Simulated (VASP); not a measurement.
# Be (P6_3/mmc) in VASP: a series of runs

The runs below take Be through single point, with r2SCAN.

Program: VASP 6.6.1. These are calculated values, not measurements. Logs are shortened: lines on timing, memory, paths and dates and some standing lists are left out, and cuts for length are marked.

## Step 1: The cell of the first run

The structure is hexagonal, space group P6_3/mmc (No. 194). Conventional cell: a = 2.265 Å, b = 2.265 Å, c = 3.561 Å, α = 90.00°, β = 90.00°, γ = 120.00°. Be (site symmetry -6m2) has 12 Be at 2.21 to 2.26 Å within 2.9 Å.

## Step 2: Single point, r2SCAN

Input file POSCAR:

```
Be
1.0
    2.2645998697      0.0000000000      0.0000000000
   -1.1322999349      1.9612010165      0.0000000000
    0.0000000000      0.0000000000      3.5612588026
Be
2
Direct
    0.3333333333      0.6666666667      0.2500000000
    0.6666666667      0.3333333333      0.7500000000
```

Input file INCAR.step1:

```
SYSTEM = Be
ALGO     = Normal         ! electronic algorithm
EDIFF    = 1E-4           ! SCF threshold, eV
ENCUT    = 520            ! plane-wave cutoff, eV
GGA      = PE             ! functional
ISMEAR   = 1              ! smearing method
LASPH    = .TRUE.         ! aspherical terms in the spheres
LCHARG   = .FALSE.        ! write CHGCAR
LREAL    = .FALSE.        ! projectors in reciprocal space
LWAVE    = .TRUE.         ! write WAVECAR
NBANDS   = 9              ! bands
NELM     = 60             ! most SCF steps
PREC     = Accurate       ! precision mode
SIGMA    = 0.3            ! smearing width, eV
```

Input file INCAR.step2:

```
SYSTEM = Be
ALGO     = Normal         ! electronic algorithm
EDIFF    = 1E-6           ! SCF threshold, eV
ENCUT    = 520            ! plane-wave cutoff, eV
ISIF     = 2              ! what is computed and relaxed
ISMEAR   = 1              ! smearing method
ISTART   = 1            
LASPH    = .TRUE.         ! aspherical terms in the spheres
LCHARG   = .TRUE.         ! write CHGCAR
LELF     = .TRUE.         ! ELF
LMIXTAU  = .TRUE.       
LREAL    = .FALSE.        ! projectors in reciprocal space
LVHAR    = .TRUE.       
LWAVE    = .FALSE.        ! write WAVECAR
METAGGA  = R2SCAN         ! meta-GGA
NBANDS   = 9              ! bands
NELM     = 60             ! most SCF steps
PREC     = Accurate       ! precision mode
SIGMA    = 0.3            ! smearing width, eV
```

Input file KPOINTS:

```
k-points
0
G
  16 16 9
  0 0 0
```

Potentials or basis: VASP PAW PBE potentials, release 64 (Be).

The run is started by

```console
cat potpaw_PBE.64/Be/POTCAR > POTCAR
cp INCAR.step1 INCAR
mpirun -np 1 vasp_std > vasp.out
cp INCAR.step2 INCAR
mpirun -np 1 vasp_std > vasp.out
```

OUTCAR:

```text
SYSTEM = Be
   EDIFF = 1E-6
   ENCUT = 520
   ISIF = 2
   ISMEAR = 1
   ISTART = 1
   LASPH = .TRUE.
   LREAL = .FALSE.
   METAGGA = R2SCAN
   NELM = 60
   PREC = Accurate

 ion  position               nearest neighbor table
   1  0.333  0.667  0.250-   2 2.21   2 2.21   2 2.21   2 2.21   2 2.21   2 2.21
   2  0.667  0.333  0.750-   1 2.21   1 2.21   1 2.21   1 2.21   1 2.21   1 2.21

  LATTYP: Found a hexagonal cell.
 ALAT       =     2.2645998697
 C/A-ratio  =     1.5725775004

  Lattice vectors:

 A1 = (   2.2645998697,   0.0000000000,   0.0000000000)
 A2 = (  -1.1322999349,   1.9612010165,   0.0000000000)
 A3 = (   0.0000000000,   0.0000000000,   3.5612588026)

Analysis of symmetry for initial positions (statically):
=====================================================================
 Subroutine PRICEL returns:
 Original cell was already a primitive cell.

 Routine SETGRP: Setting up the symmetry group for a
 hexagonal supercell.

 Subroutine GETGRP returns: Found 24 space group operations
 (whereof 12 operations were pure point group operations)
 out of a pool of 24 trial point group operations.

The static configuration has the point symmetry D_3d.
 The point group associated with its full space group is D_6h.

Analysis of symmetry for dynamics (positions and initial velocities):
=====================================================================
 Subroutine PRICEL returns:
 Original cell was already a primitive cell.

 Routine SETGRP: Setting up the symmetry group for a
 hexagonal supercell.

 Subroutine GETGRP returns: Found 24 space group operations
 (whereof 12 operations were pure point group operations)
 out of a pool of 24 trial point group operations.

The dynamic configuration has the point symmetry D_3d.
 The point group associated with its full space group is D_6h.

 Subroutine INISYM returns: Found 24 space group operations
 (whereof 12 operations are pure point group operations),
 and found     1 'primitive' translations

----------------------------------------------------------------------------------------

                                     Primitive cell

  volume of cell :      15.8167

  direct lattice vectors                    reciprocal lattice vectors
     2.264599870  0.000000000  0.000000000     0.441579112  0.254945819  0.000000000
    -1.132299935  1.961201017  0.000000000     0.000000000  0.509891639  0.000000000
     0.000000000  0.000000000  3.561258803     0.000000000  0.000000000  0.280799587

  length of vectors
     2.264599870  2.264599870  3.561258803     0.509891639  0.509891639  0.280799587

  position of ions in fractional coordinates (direct lattice)
     0.333333333  0.666666667  0.250000000
     0.666666667  0.333333333  0.750000000

  ion indices of the primitive-cell ions
   primitive index   ion index
                 1           1
                 2           2

----------------------------------------------------------------------------------------

 KPOINTS: k-points

Automatic generation of k-mesh.
 Grid dimensions read from file:
 generate k-points for:   16   16    9

 Generating k-lattice:

  Cartesian coordinates                     Fractional coordinates (reciprocal lattice)
     0.027598695  0.015934114  0.000000000     0.062500000  0.000000000  0.000000000
     0.000000000  0.031868227  0.000000000     0.000000000  0.062500000  0.000000000
     0.000000000  0.000000000  0.031199954     0.000000000  0.000000000  0.111111111

  Length of vectors
     0.031868227  0.031868227  0.031199954

  Shift w.r.t. Gamma in fractional coordinates (k-lattice)
     0.000000000  0.000000000  0.000000000

 Subroutine IBZKPT returns following result:
 ===========================================

 Found    150 irreducible k-points:

 Following reciprocal coordinates:
            Coordinates               Weight
  0.000000  0.000000  0.000000      1.000000
  0.062500 -0.000000  0.000000      6.000000
  0.125000 -0.000000  0.000000      6.000000
  0.187500  0.000000  0.000000      6.000000
  0.250000 -0.000000  0.000000      6.000000
  0.312500  0.000000  0.000000      6.000000
[... 16 lines left out ...]
  0.187500  0.187500  0.000000      6.000000
  0.250000  0.187500  0.000000     12.000000
 [... further k-points ...]
   k-points           NKPTS =    150   k-points in BZ     NKDIM =    150   number of bands    NBANDS=      9
   number of dos      NEDOS =    301   number of ions     NIONS =      2
   total plane-waves  NPLWV =   9072
   dimension x,y,z NGX =    18 NGY =   18 NGZ =   28
   dimension x,y,z NGXF=    36 NGYF=   36 NGZF=   56
   ions per type =               2
   NGX,Y,Z   is equivalent  to a cutoff of  13.21, 13.21, 13.07 a.u.
   NGXF,Y,Z  is equivalent  to a cutoff of  26.43, 26.43, 26.14 a.u.
 SYSTEM =  Be
   PREC   = accura    normal or accurate (medium, high low for compatibility)
   ISTART =      1    job   : 0-new  1-cont  2-samecut
   ICHARG =      0    charge: 1-file 2-atom 10-const
   ISPIN  =      1    spin polarized calculation?
   LNONCOLLINEAR =      F non collinear calculations
   LSORBIT =      F    spin-orbit coupling
   LASPH  =      T    aspherical Exc in radial PAW
   ENCUT  =  520.0 eV  38.22 Ry    6.18 a.u.   4.21  4.21  6.62*2*pi/ulx,y,z
   NELM   =     60;   NELMIN=  2; NELMDL=  0     # of ELM steps
   EDIFF  = 0.1E-05   stopping-criterion for ELM
   LREAL  =      F    real-space projection
[... 7 lines left out ...]
   TEBEG  =    0.0;   TEEND  =   0.0 temperature during run
   PSTRESS=    0.0 pullay stress
   NELECT =       4.0000    total number of electrons
   NUPDOWN=      -1.0000    fix difference up-down
   EMIN   =  10.00;   EMAX   =-10.00  energy-range for DOS
   EFERMI =   0.00;   METHOD = LEGACY
   ISMEAR =     1;   SIGMA  =   0.30  broadening in eV -4-tet -1-fermi 0-gaus
   EFERMI_NEDOS =   21; number of points for ismear=-14 and -15
   IALGO  =     38    algorithm
   IMIX   =      4    mixing-type and parameters
     AMIX     =   0.40;   BMIX     =  1.00
     AMIX_MAG =   1.60;   BMIX_MAG =  1.00
  volume/ion in A,a.u.               =       7.91        53.37
  Fermi-wavevector in a.u.,A,eV,Ry     =   1.035275  1.956386 14.582651  1.071795
  Thomas-Fermi vector in A             =   2.169611
   LORBIT       =      0    0 simple, 1 ext, 2 COOP (PROOUT), +10 PAW based schemes
   METAGGA = R2SCAN    functional components
   LHFCALC =     F    Hartree Fock is set to
   AEXX    =    0.0000 exact exchange contribution
   IVDW    =     0    specifies the selected vdW correction
   LEPSILON=     F    determine dielectric tensor
   LRPA    =     F    only Hartree local field effects (RPA)
 non-spin polarized calculation
 Methfessel and Paxton  Order N= 1 SIGMA  =   0.30
  energy-cutoff  :      520.00
  volume of cell :       15.82
 maximum number of plane-waves:       440
 NGX is ok and might be reduce to    18

 number of electron       4.0000000 magnetization

 Free energy of the ion-electron system (eV)
  ---------------------------------------------------
  ext. energy  EPLUGINS =         0.00000000
  ---------------------------------------------------
  free energy    TOTEN  =        -8.68627340 eV

  energy without entropy =       -8.68685865  energy(sigma->0) =       -8.68646849

 E-fermi :   7.0591     XC(G=0): -11.2598

 val. band max:        6.7358127577   @ k =   0.3125   0.1875   0.0000
 cond. band min:       7.0892127026   @ k =   0.3125   0.1250   0.0000
 fundamental gap:      0.3533999449
 Fermi energy:         7.0591458780

 k-point     1 :       0.0000    0.0000    0.0000
  band No.  band energies     occupation
      1      -5.1123      2.00000
      2       2.3884      2.00000
      3       8.2094     -0.00000
      4      24.4292      0.00000
      5      24.4292      0.00000
      6      27.4690      0.00000
      7      27.4690      0.00000
      8      29.8336      0.00000
      9      35.5731      0.00000

 k-point     2 :       0.0625   -0.0000    0.0000
  band No.  band energies     occupation
      1      -4.9910      2.00000
      2       2.5449      2.00000
      3       8.2502     -0.00000
      4      23.3809      0.00000
      5      23.6642      0.00000
      6      27.4787      0.00000
      7      27.9007      0.00000
      8      29.5943      0.00000
      9      33.8596      0.00000

 k-point     3 :       0.1250   -0.0000    0.0000
  band No.  band energies     occupation
      1      -4.6269      2.00000
      2       3.0139      2.00000
      3       8.3621     -0.00000
      4      20.9793      0.00000
      5      22.2504      0.00000
      6      27.3986      0.00000
      7      28.2134      0.00000
      8      28.7128      0.00000
      9      31.2343      0.00000

 k-point     4 :       0.1875    0.0000    0.0000
  band No.  band energies     occupation
      1      -4.0199      2.00000
      2       3.7936      2.00000
      3       8.4973     -0.00000
      4      18.2200      0.00000
      5      20.8378      0.00000
      6      26.8295      0.00000
      7      26.8572      0.00000
      8      27.8919      0.00000
      9      28.8683      0.00000

 k-point     5 :       0.2500   -0.0000    0.0000
  band No.  band energies     occupation
      1      -3.1708      2.00000
      2       4.8801      2.00000
      3       8.5028     -0.00000
      4      15.7202      0.00000
      5      19.6041      0.00000
      6      24.1417      0.00000
      7      24.7974      0.00000
      8      27.2386      0.00000
      9      28.0941      0.00000

 k-point     6 :       0.3125    0.0000    0.0000
  band No.  band energies     occupation
      1      -2.0839      2.00000
      2       6.2650      2.00117
      3       7.9977     -0.00009
      4      14.0569      0.00000
      5      18.6128      0.00000
      6      21.1102      0.00000
      7      22.3760      0.00000
      8      26.5594      0.00000
      9      27.9812      0.00000
[... 169 lines left out ...]
 k-point    21 :       0.3750    0.1250    0.0000
  band No.  band energies     occupation
      1       1.0936      2.00000
      2       5.3179      2.00000
      3      10.2301     -0.00000
      4      12.6444     -0.00000
      5      14.7764      0.00000
      6      15.8219      0.00000
      7      20.8919      0.00000
      8      24.6577      0.00000
      9      26.4283      0.00000

 k-point    22 :       0.4375    0.1250    0.0000
  band No.  band energies     occupation
      1       2.1693      2.00000
      2       4.0991      2.00000
      3      11.5195     -0.00000
      4      12.8956     -0.00000
      5      14.2700      0.00000
      6      14.3795      0.00000
      7      20.5397      0.00000
      8      24.5564      0.00000
      9      26.2474      0.00000

 k-point    23 :       0.1875    0.1875    0.0000
  band No.  band energies     occupation
      1      -1.8281      2.00000
      2       6.5747      2.04476
      3       8.6823     -0.00000
      4      12.9847     -0.00000
      5      16.1862      0.00000
      6      22.1207      0.00000
      7      24.1977      0.00000
      8      24.9117      0.00000
      9      26.8949      0.00000

 k-point    24 :       0.2500    0.1875    0.0000
  band No.  band energies     occupation
      1      -0.6129      2.00000
      2       8.0923     -0.00001
      3       8.2287     -0.00000
      4      11.2047     -0.00000
      5      15.3038      0.00000
      6      19.8679      0.00000
      7      22.9486      0.00000
      8      24.2573      0.00000
      9      25.0126      0.00000

 [... further k-points ...]

------------------------ aborting loop because EDIFF is reached ----------------------------------------

  FORCE on cell =-STRESS in cart. coord.  units (eV):
  Direction    XX          YY          ZZ          XY          YZ          ZX
  --------------------------------------------------------------------------------------
  -------------------------------------------------------------------------------------
  Total        0.0187726      0.0187726      0.0190191     -0.0000000      0.0000000      0.0000000
  in kB        1.9015985      1.9015985      1.9265623     -0.0000000      0.0000000      0.0000000
  external PRESSURE =       1.9099198 kB  Pullay stress =       0.0000000 kB

 VOLUME and BASIS-vectors are now :
 -----------------------------------------------------------------------------
  energy-cutoff  :      520.00
  volume of cell :       15.82
      direct lattice vectors                 reciprocal lattice vectors
     2.264599870  0.000000000  0.000000000     0.441579112  0.254945819  0.000000000
    -1.132299935  1.961201017  0.000000000     0.000000000  0.509891639  0.000000000
     0.000000000  0.000000000  3.561258803     0.000000000  0.000000000  0.280799587

 POSITION                                       TOTAL-FORCE (eV/Angst)
 -----------------------------------------------------------------------------------
     -0.00000      1.30747      0.89031        -0.000000      0.000000      0.000000
      1.13230      0.65373      2.67094         0.000000     -0.000000      0.000000
 -----------------------------------------------------------------------------------
    total drift:                                0.000000     -0.000000      0.000000

  FREE ENERGIE OF THE ION-ELECTRON SYSTEM (eV)
  ---------------------------------------------------
  free  energy   TOTEN  =        -8.6862734044 eV

  energy  without entropy=       -8.6868586500  energy(sigma->0) =       -8.68646849
```

Run time: 54 s. Hardware: 1 thread of Intel Xeon Platinum 8488C (Sapphire Rapids), shared host; peak memory 0.13 GiB.

Results:

* Free energy: -8.6863 eV
* Pressure: 0.2 GPa
* Band gap on the k mesh: zero (bands 2 and 3 overlap by 1.70 eV)

Caveat: the PAW data sets were made with another functional, which shifts forces and pressure a little.

(Continued in part 2 of 2.)

The gap in the log of VASP goes by the Fermi energy; the results here count the filled bands.